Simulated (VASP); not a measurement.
# Ni7Ge4 (P-6m2) in VASP: a series of runs

Runs on Ni7Ge4. Level: PBEsol. Tasks: single point.

Everything below comes from runs of VASP 6.6.1. Logs are shortened: lines on timing, memory, paths and dates and some standing lists are left out, and cuts for length are marked.

### 1 The cell of the first run

The structure is hexagonal, space group P-6m2 (No. 187). The conventional cell has a = 3.964 Å, b = 3.964 Å, c = 10.000 Å, α = 90.00°, β = 90.00°, γ = 120.00°. Within 3.3 Å of Ni (site symmetry 3m) lie 8 Ni at 2.52 to 2.63 Å and 6 Ge at 2.62 to 2.63 Å. Ni (site symmetry 3m) has 5 Ni at 2.43 to 2.60 Å and 6 Ge at 2.59 Å within 3.2 Å. Ni (site symmetry -6m2) has 5 Ge at 2.29 to 2.56 Å and 6 Ni at 2.62 Å within 3.0 Å. Ni (site symmetry 3m) has 5 Ge at 2.29 to 2.56 Å and 6 Ni at 2.60 to 2.63 Å within 3.0 Å. Ge (site symmetry 3m) has 10 Ni at 2.29 to 2.63 Å within 3.0 Å. Ge (site symmetry -6m2) has 8 Ni at 2.44 to 2.59 Å within 3.2 Å. Within 3.0 Å of Ge (site symmetry -6m2) lie 11 Ni at 2.29 to 2.62 Å.

### 2 Single point, PBEsol (12.37 Å³/atom)

INCAR reads:

```
  ALGO = Fast
  EDIFF = 1E-7
  ENCUT = 520
  GGA = PS
  ISIF = 2
  ISMEAR = 0
  LASPH = True
  LCHARG = False
  LREAL = False
  LWAVE = False
  NBANDS = 74
  NELM = 60
  PREC = Accurate
  SIGMA = 0.1
```

KPOINTS reads:

```
k-points
0
Gamma
  12 12 4
```

POSCAR reads:

```
Ni7Ge4
1.0
    3.9639869935      0.0000000000      0.0000000000
   -1.9819934967      3.4329134366      0.0000000000
    0.0000000000      0.0000000000      9.9996799007
Ni Ge
7 4
Direct
    0.0000000000      0.0000000000      0.3733640392
    0.0000000000      0.0000000000      0.8784557793
    0.0000000000      0.0000000000      0.1215442207
    0.0000000000      0.0000000000      0.6266359608
    0.6666666667      0.3333333333      0.5000000000
    0.3333333333      0.6666666667      0.2444048823
    0.3333333333      0.6666666667      0.7555951177
    0.6666666667      0.3333333333      0.2437853732
    0.6666666667      0.3333333333      0.7562146268
    0.3333333333      0.6666666667      0.0000000000
    0.3333333333      0.6666666667      0.5000000000
```

Potentials or basis: VASP PAW PBE potentials, release 64 (Ni, Ge_d).

On the command line:

```console
cat potpaw_PBE.64/Ni/POTCAR potpaw_PBE.64/Ge_d/POTCAR > POTCAR
mpirun -np 1 vasp_std > vasp.out
```

OUTCAR:

```text
EDIFF = 1E-7
   ENCUT = 520
   GGA = PS
   ISIF = 2
   ISMEAR = 0
   LASPH = True
   LREAL = False
   NELM = 60
   PREC = Accurate

 ion  position               nearest neighbor table
   1  0.000  0.000  0.373-   3 2.52   4 2.53   5 2.62  11 2.62  11 2.62   5 2.62   5 2.62  11 2.62
                             6 2.63   6 2.63   6 2.63   8 2.63   8 2.63   8 2.63
   2  0.000  0.000  0.878-   3 2.43   4 2.52  10 2.59  10 2.59  10 2.59   9 2.59   9 2.59   9 2.59
                             7 2.60   7 2.60   7 2.60
   3  0.000  0.000  0.122-   2 2.43   1 2.52  10 2.59  10 2.59  10 2.59   8 2.59   8 2.59   8 2.59
                             6 2.60   6 2.60   6 2.60
   4  0.000  0.000  0.627-   2 2.52   1 2.53   5 2.62  11 2.62  11 2.62   5 2.62   5 2.62  11 2.62
                             7 2.63   7 2.63   7 2.63   9 2.63   9 2.63   9 2.63
   5  0.667  0.333  0.500-  11 2.29  11 2.29  11 2.29   8 2.56   9 2.56   1 2.62   4 2.62   1 2.62
                             4 2.62   1 2.62   4 2.62
   6  0.333  0.667  0.244-   8 2.29   8 2.29   8 2.29  10 2.44  11 2.56   3 2.60   3 2.60   3 2.60
                             1 2.63   1 2.63   1 2.63
   7  0.333  0.667  0.756-   9 2.29   9 2.29   9 2.29  10 2.44  11 2.56   2 2.60   2 2.60   2 2.60
                             4 2.63   4 2.63   4 2.63
   8  0.667  0.333  0.244-   6 2.29   6 2.29   6 2.29   5 2.56   3 2.59   3 2.59   3 2.59   1 2.63
                             1 2.63   1 2.63
   9  0.667  0.333  0.756-   7 2.29   7 2.29   7 2.29   5 2.56   2 2.59   2 2.59   2 2.59   4 2.63
                             4 2.63   4 2.63
  10  0.333  0.667  0.000-   6 2.44   7 2.44   2 2.59   3 2.59   2 2.59   3 2.59   2 2.59   3 2.59

  11  0.333  0.667  0.500-   5 2.29   5 2.29   5 2.29   7 2.56   6 2.56   1 2.62   4 2.62   4 2.62
                             1 2.62   4 2.62   1 2.62

  LATTYP: Found a hexagonal cell.
 ALAT       =     3.9639869935
 C/A-ratio  =     2.5226318646

  Lattice vectors:

 A1 = (   3.9639869935,   0.0000000000,   0.0000000000)
 A2 = (  -1.9819934967,   3.4329134366,   0.0000000000)
 A3 = (   0.0000000000,   0.0000000000,   9.9996799007)

Analysis of symmetry for initial positions (statically):
=====================================================================
 Subroutine PRICEL returns:
 Original cell was already a primitive cell.

 Routine SETGRP: Setting up the symmetry group for a
 hexagonal supercell.

 Subroutine GETGRP returns: Found 12 space group operations
 (whereof 12 operations were pure point group operations)
 out of a pool of 24 trial point group operations.

The static configuration has the point symmetry D_3h.

Analysis of symmetry for dynamics (positions and initial velocities):
=====================================================================
 Subroutine PRICEL returns:
 Original cell was already a primitive cell.

 Routine SETGRP: Setting up the symmetry group for a
 hexagonal supercell.

 Subroutine GETGRP returns: Found 12 space group operations
 (whereof 12 operations were pure point group operations)
 out of a pool of 24 trial point group operations.

The dynamic configuration has the point symmetry D_3h.

 Subroutine INISYM returns: Found 12 space group operations
 (whereof 12 operations are pure point group operations),
 and found     1 'primitive' translations

----------------------------------------------------------------------------------------

                                     Primitive cell

  volume of cell :     136.0759

  direct lattice vectors                    reciprocal lattice vectors
     3.963986993  0.000000000  0.000000000     0.252271262  0.145648881  0.000000000
    -1.981993497  3.432913437  0.000000000     0.000000000  0.291297762  0.000000000
     0.000000000  0.000000000  9.999679901     0.000000000  0.000000000  0.100003201

  length of vectors
     3.963986993  3.963986993  9.999679901     0.291297762  0.291297762  0.100003201

  position of ions in fractional coordinates (direct lattice)
     0.000000000  0.000000000  0.373364039
     0.000000000  0.000000000  0.878455779
     0.000000000  0.000000000  0.121544221
     0.000000000  0.000000000  0.626635961
     0.666666667  0.333333333  0.500000000
     0.333333333  0.666666667  0.244404882
     0.333333333  0.666666667  0.755595118
     0.666666667  0.333333333  0.243785373
     0.666666667  0.333333333  0.756214627
     0.333333333  0.666666667  0.000000000
     0.333333333  0.666666667  0.500000000

  ion indices of the primitive-cell ions
   primitive index   ion index
                 1           1
                 2           2
                 3           3
                 4           4
                 5           5
                 6           6
                 7           7
                 8           8
                 9           9
                10          10
                11          11

[... 48 lines left out ...]
   ISTART =      0    job   : 0-new  1-cont  2-samecut
   ICHARG =      2    charge: 1-file 2-atom 10-const
   ISPIN  =      1    spin polarized calculation?
   LNONCOLLINEAR =      F non collinear calculations
   LSORBIT =      F    spin-orbit coupling
   LASPH  =      T    aspherical Exc in radial PAW
   ENCUT  =  520.0 eV  38.22 Ry    6.18 a.u.   7.37  7.37 18.59*2*pi/ulx,y,z
   NELM   =     60;   NELMIN=  2; NELMDL= -5     # of ELM steps
   EDIFF  = 0.1E-06   stopping-criterion for ELM
   LREAL  =      F    real-space projection
   EDIFFG = 0.1E-05   stopping-criterion for IOM
   NSW    =      0    number of steps for IOM
   IBRION =     -1    ionic relax: 0-MD 1-quasi-New 2-CG
   NFREE  =      0    steps in history (QN), initial steepest desc. (CG)
   ISIF   =      2    stress and relaxation
   ISYM   =      2    0-nonsym 1-usesym 2-fastsym
   POTIM  = 0.5000    time-step for ionic-motion
   TEBEG  =    0.0;   TEEND  =   0.0 temperature during run
   PSTRESS=    0.0 pullay stress
   NELECT =     126.0000    total number of electrons
   NUPDOWN=      -1.0000    fix difference up-down
   EMIN   =  10.00;   EMAX   =-10.00  energy-range for DOS
   EFERMI =   0.00;   METHOD = LEGACY
   ISMEAR =     0;   SIGMA  =   0.10  broadening in eV -4-tet -1-fermi 0-gaus
   EFERMI_NEDOS =   21; number of points for ismear=-14 and -15
   IALGO  =     68    algorithm
   IMIX   =      4    mixing-type and parameters
     AMIX     =   0.40;   BMIX     =  1.00
     AMIX_MAG =   1.60;   BMIX_MAG =  1.00
  volume/ion in A,a.u.               =      12.37        83.48
  Fermi-wavevector in a.u.,A,eV,Ry     =   1.595651  3.015343 34.641830  2.546103
  Thomas-Fermi vector in A             =   2.693537
   LORBIT       =      0    0 simple, 1 ext, 2 COOP (PROOUT), +10 PAW based schemes
   GGA     = PS    functional components
   LHFCALC =     F    Hartree Fock is set to
   AEXX    =    0.0000 exact exchange contribution
   IVDW    =     0    specifies the selected vdW correction
   LEPSILON=     F    determine dielectric tensor
   LRPA    =     F    only Hartree local field effects (RPA)
 non-spin polarized calculation
 RMM-DIIS sequential band-by-band and
 Gauss-broadening in eV      SIGMA  =   0.10
  energy-cutoff  :      520.00
  volume of cell :      136.08
 maximum number of plane-waves:      3703
 NGX is ok and might be reduce to    30

 number of electron     126.0000075 magnetization

 Free energy of the ion-electron system (eV)
  ---------------------------------------------------
  ext. energy  EPLUGINS =         0.00000000
  ---------------------------------------------------
  free energy    TOTEN  =       -66.28512210 eV

  energy without entropy =      -66.24837069  energy(sigma->0) =      -66.26674639

 E-fermi :   9.2610     XC(G=0): -13.0128

 val. band max:        9.2448457793   @ k =   0.2500   0.0833   0.5000
 cond. band min:       9.2662171585   @ k =   0.2500   0.2500   0.0000
 fundamental gap:      0.0213713791
 Fermi energy:         9.2610036659

 k-point     1 :       0.0000    0.0000    0.0000
  band No.  band energies     occupation
      1     -15.4957      2.00000
      2     -15.4729      2.00000
      3     -15.4716      2.00000
      4     -15.4605      2.00000
      5     -15.4605      2.00000
      6     -15.4421      2.00000
[... 66 lines left out ...]
     73      13.9329      0.00000
     74      14.0298      0.00000
[... 1769 lines left out ...]
     73      13.5794      0.00000
     74      14.3856      0.00000

 [... further k-points ...]
[... 5 lines left out ...]
  --------------------------------------------------------------------------------------
  -------------------------------------------------------------------------------------
  Total       -4.0846988     -4.0846988     -4.1434924     -0.0000000      0.0000000     -0.0000000
  in kB      -48.0938394    -48.0938394    -48.7860841     -0.0000000      0.0000000     -0.0000000
  external PRESSURE =     -48.3245876 kB  Pullay stress =       0.0000000 kB

 VOLUME and BASIS-vectors are now :
 -----------------------------------------------------------------------------
  energy-cutoff  :      520.00
  volume of cell :      136.08
      direct lattice vectors                 reciprocal lattice vectors
     3.963986993  0.000000000  0.000000000     0.252271262  0.145648881  0.000000000
    -1.981993497  3.432913437  0.000000000     0.000000000  0.291297762  0.000000000
     0.000000000  0.000000000  9.999679901     0.000000000  0.000000000  0.100003201

 POSITION                                       TOTAL-FORCE (eV/Angst)
 -----------------------------------------------------------------------------------
      0.00000      0.00000      3.73352        -0.000000     -0.000000      0.000284
      0.00000      0.00000      8.78428        -0.000000      0.000000      0.004674
      0.00000      0.00000      1.21540        -0.000000      0.000000     -0.004674
      0.00000      0.00000      6.26616        -0.000000     -0.000000     -0.000284
      1.98199      1.14430      4.99984        -0.000000      0.000000      0.000000
     -0.00000      2.28861      2.44397         0.000000      0.000000      0.002227
     -0.00000      2.28861      7.55571        -0.000000     -0.000000     -0.002227
      1.98199      1.14430      2.43778         0.000000      0.000000     -0.000903
      1.98199      1.14430      7.56190         0.000000      0.000000      0.000903
     -0.00000      2.28861      0.00000        -0.000000      0.000000      0.000000
     -0.00000      2.28861      4.99984        -0.000000      0.000000      0.000000
 -----------------------------------------------------------------------------------
    total drift:                                0.000001     -0.000001      0.000000

  FREE ENERGIE OF THE ION-ELECTRON SYSTEM (eV)
  ---------------------------------------------------
  free  energy   TOTEN  =       -66.2851220966 eV

  energy  without entropy=      -66.2483706913  energy(sigma->0) =      -66.26674639
```

Wall time 22 min (1 thread of Intel Xeon (Emerald Rapids), shared host); peak memory 0.54 GiB.

Results:

* Free energy: -66.2851 eV
* Pressure: -4.8 GPa
* Largest force: 0.005 eV/Å
* Band gap on the k mesh: zero (bands 63 and 64 overlap by 3.02 eV)

Forces in eV/Å, atoms in the order of the input:
```
Ni   0.000  0.000  0.000
Ni   0.000  0.000  0.005
Ni   0.000  0.000 -0.005
Ni   0.000  0.000  0.000
Ni   0.000  0.000  0.000
Ni   0.000  0.000  0.002
Ni   0.000  0.000 -0.002
Ge   0.000  0.000 -0.001
Ge   0.000  0.000  0.001
Ge   0.000  0.000  0.000
Ge   0.000  0.000  0.000
```

Caveat: the cell stands under tension; the PAW data sets were made with another functional, which shifts forces and pressure a little.

### 3 Single point, PBEsol (10.57 Å³/atom)

This run uses another cell than the first one, of 10.57 Å³/atom.

INCAR reads:

```
PREC = Accurate
ENCUT = 520
EDIFF = 1E-6
ISMEAR = 0
SIGMA = 0.1
LREAL = False
LASPH = True
NELM = 100
ALGO = Fast
ISIF = 2
LWAVE = False
LCHARG = True
GGA = PS
LELF = True
LVHAR = True
NBANDS = 74
```

KPOINTS reads:

```
Automatic mesh
0
Gamma
  12 12 4
```

POSCAR reads:

```
Ni7Ge4
1.0
    3.7814739570      0.0000000000      0.0000000000
   -1.8907369785      3.2748525105      0.0000000000
    0.0000000000      0.0000000000      9.3880146709
Ni Ge
7 4
Direct
    0.0000000000      0.0000000000      0.3734871674
    0.0000000000      0.0000000000      0.8789797524
    0.0000000000      0.0000000000      0.1210202476
    0.0000000000      0.0000000000      0.6265128326
    0.6666666667      0.3333333333      0.5000000000
    0.3333333333      0.6666666667      0.2487437739
    0.3333333333      0.6666666667      0.7512562261
    0.6666666667      0.3333333333      0.2331843503
    0.6666666667      0.3333333333      0.7668156497
    0.3333333333      0.6666666667      0.0000000000
    0.3333333333      0.6666666667      0.5000000000
```

Potentials or basis: VASP PAW PBE potentials, release 64 (Ni, Ge_d).

On the command line:

```console
cat potpaw_PBE.64/Ni/POTCAR potpaw_PBE.64/Ge_d/POTCAR > POTCAR
mpirun -np 1 vasp_std > vasp.out
```

Wall time 23 min (1 thread of Oxide Virtual Turin-like, shared host); peak memory 0.44 GiB.

Results (log left out):

| Quantity | Value |
| --- | --- |
| Free energy | -64.9189 eV |
| Pressure | 32.2 GPa |
| Largest force | 0.016 eV/Å |
| Band gap on the k mesh | zero (bands 63 and 64 overlap by 3.22 eV) |

Forces on the atoms (eV/Å):
```
Ni   0.000  0.000 -0.001
Ni   0.000  0.000  0.016
Ni   0.000  0.000 -0.016
Ni   0.000  0.000  0.001
Ni   0.000  0.000  0.000
Ni   0.000  0.000  0.003
Ni   0.000  0.000 -0.003
Ge   0.000  0.000 -0.004
Ge   0.000  0.000  0.004
Ge   0.000  0.000  0.000
Ge   0.000  0.000  0.000
```

Stress tensor (GPa, compression positive):
```
32.30  0.00  0.00
 0.00 32.30  0.00
 0.00  0.00 32.10
```

Levels at points of the mesh, in eV from the Fermi level:
```
           k point  band 61  band 62  band 63  band 64  band 65  band 66  band 67  band 68
(0.00, 0.00, 0.00)     1.55     2.34     2.34     2.38     3.02     3.38     3.38     3.75
(0.50, 0.00, 0.00)    -1.05    -0.97    -0.94    -0.65     0.76     0.99     1.31     2.25
(0.00, 0.00, 0.50)     1.30     2.46     2.46     2.85     3.33     3.40     3.40     3.42
(0.50, 0.00, 0.50)    -1.09    -0.88    -0.81    -0.55    -0.21     1.66     2.47     2.59
```

Caveat: the cell stands under pressure; the PAW data sets were made with another functional, which shifts forces and pressure a little. Spin polarisation is off, so any magnetic state and its effect on volume and gap are missing.

### 4 Single point, PBEsol (10.93 Å³/atom)

This run uses another cell than the first one, of 10.93 Å³/atom.

INCAR reads:

```
PREC = Accurate
ENCUT = 520
EDIFF = 1E-7
ISMEAR = 0
SIGMA = 0.1
LREAL = F
LASPH = T
NELM = 60
ALGO = Fast
ISIF = 2
LWAVE = F
LCHARG = T
GGA = PS
LELF = T
LVHAR = T
NBANDS = 74
```

KPOINTS reads:

```
regular mesh
0
Gamma
  12 12 4
```

POSCAR reads:

```
Ni7Ge4
1.0
    3.8203300778      0.0000000000      0.0000000000
   -1.9101650389      3.3085028983      0.0000000000
    0.0000000000      0.0000000000      9.5115858433
Ni Ge
7 4
Direct
    0.0000000000      0.0000000000      0.3735194906
    0.0000000000      0.0000000000      0.8788435805
    0.0000000000      0.0000000000      0.1211564195
    0.0000000000      0.0000000000      0.6264805094
    0.6666666667      0.3333333333      0.5000000000
    0.3333333333      0.6666666667      0.2480321622
    0.3333333333      0.6666666667      0.7519678378
    0.6666666667      0.3333333333      0.2352675598
    0.6666666667      0.3333333333      0.7647324402
    0.3333333333      0.6666666667      0.0000000000
    0.3333333333      0.6666666667      0.5000000000
```

On the command line:

```console
cat potpaw_PBE.64/Ni/POTCAR potpaw_PBE.64/Ge_d/POTCAR > POTCAR
mpirun -np 1 vasp_std > vasp.out
```

It took 29 min on 1 thread of Oxide Virtual Turin-like, shared host; peak memory 0.45 GiB.

Results (log left out):

```
Free energy            : -65.5868 eV
Pressure               : 22.0 GPa
Largest force          : 0.013 eV/Å
Band gap on the k mesh : zero (bands 63 and 64 overlap by 3.18 eV)
```

Forces in eV/Å, atoms in the order of the input:
```
Ni   0.000  0.000 -0.001
Ni   0.000  0.000  0.013
Ni   0.000  0.000 -0.013
Ni   0.000  0.000  0.001
Ni   0.000  0.000  0.000
Ni   0.000  0.000  0.002
Ni   0.000  0.000 -0.002
Ge   0.000  0.000 -0.002
Ge   0.000  0.000  0.002
Ge   0.000  0.000  0.000
Ge   0.000  0.000  0.000
```

Stress tensor (GPa, compression positive):
```
22.06  0.00  0.00
 0.00 22.06  0.00
 0.00  0.00 21.86
```

Levels at points of the mesh, in eV from the Fermi level:
| k point | band 61 | band 62 | band 63 | band 64 | band 65 | band 66 | band 67 | band 68 |
| --- | --- | --- | --- | --- | --- | --- | --- | --- |
| (0.00, 0.00, 0.00) | 1.48 | 2.20 | 2.33 | 2.33 | 2.87 | 3.28 | 3.28 | 3.64 |
| (0.50, 0.00, 0.00) | -0.99 | -0.95 | -0.90 | -0.62 | 0.74 | 0.87 | 1.28 | 2.18 |
| (0.00, 0.00, 0.50) | 1.20 | 2.44 | 2.44 | 2.77 | 3.17 | 3.29 | 3.30 | 3.30 |
| (0.50, 0.00, 0.50) | -1.05 | -0.85 | -0.79 | -0.51 | -0.20 | 1.55 | 2.31 | 2.51 |

Caveat: the cell stands under pressure; the PAW data sets were made with another functional, which shifts forces and pressure a little. Spin polarisation is off, so any magnetic state and its effect on volume and gap are missing.

### 5 The runs side by side

| cell | further INCAR settings | gap on the mesh (eV) | pressure (GPa) | largest force (eV/Å) |
| --- | --- | --- | --- | --- |
| a = 3.964, b = 3.964, c = 10.000 Å, angles 90.0, 90.0, 120.0°, 11 atoms, atomic positions A | ALGO = Fast; EDIFF = 1e-07; NBANDS = 74 | none | -4.8 | - |
| a = 3.781, b = 3.781, c = 9.388 Å, angles 90.0, 90.0, 120.0°, 11 atoms, atomic positions B | ALGO = Fast; EDIFF = 1e-06; NBANDS = 74 | none | 32.2 | 0.02 |
| a = 3.820, b = 3.820, c = 9.512 Å, angles 90.0, 90.0, 120.0°, 11 atoms, atomic positions C | ALGO = Fast; EDIFF = 1e-07; NBANDS = 74 | none | 22.0 | 0.01 |

Alike in all rows: task single point; level PBEsol; potentials or basis VASP PAW PBE potentials, release 64 (Ni, Ge_d); no spin polarisation; k mesh 12 × 12 × 4; cutoff (eV) 520; smearing gaussian 0.1 eV.

Caveats: the PAW data sets were made with another functional, which shifts forces and pressure a little; the cell stands under pressure (at least some runs); the cell stands under tension (at least some runs).

Absolute energies hang on the potentials; compare differences alone.

The gap in the log of VASP goes by the Fermi energy; the results here count the filled bands.